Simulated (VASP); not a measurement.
A run of VASP 6.6.1 is set up as follows.

File INCAR:

```
SYSTEM = GaSb
PREC = Accurate
ENCUT = 500
EDIFF = 1E-6
ISMEAR = 0
SIGMA = 0.05
LREAL = .FALSE.
LASPH = .TRUE.
NELM = 120
ALGO = Normal
ISIF = 2
LWAVE = .FALSE.
LCHARG = .FALSE.
GGA = RE
IVDW = 13
NBANDS = 16
GGA_COMPAT = .FALSE.
```

KPOINTS

```
regular mesh
0
G
  6 6 6
  0 0 0
```

The input POSCAR:

```
GaSb
1.0
    0.0000000000      3.0250868814      3.0250868814
    3.0250868814      0.0000000000      3.0250868814
    3.0250868814      3.0250868814      0.0000000000
Ga Sb
1 1
Direct
    0.0000000000      0.0000000000      0.0000000000
    0.7500000000      0.7500000000      0.7500000000
```

Potentials or basis: VASP PAW PBE potentials, release 64 (Ga_d, Sb).

Run with:

```bash
$ cat potpaw_PBE.64/Ga_d/POTCAR potpaw_PBE.64/Sb/POTCAR > POTCAR
$ mpirun -np 1 vasp_std > vasp.out
```

Q: What does it give for the pressure?

A: 1.2 GPa.

Q: Predict the band gap on the k mesh.

A: 0.35 eV.

Caveat: semilocal functionals underestimate gaps, and a narrow one can read as zero; the PAW data sets were made with another functional, which shifts forces and pressure a little; spin-orbit coupling is left out, which moves the levels of the heavy elements. A k mesh can miss the band edges.

Cost: the revPBE+D4 single point behind this (2 atoms in its input) took 12 s of wall time on one MPI rank of Intel Xeon (Emerald Rapids). The host was shared, so the time is rough.
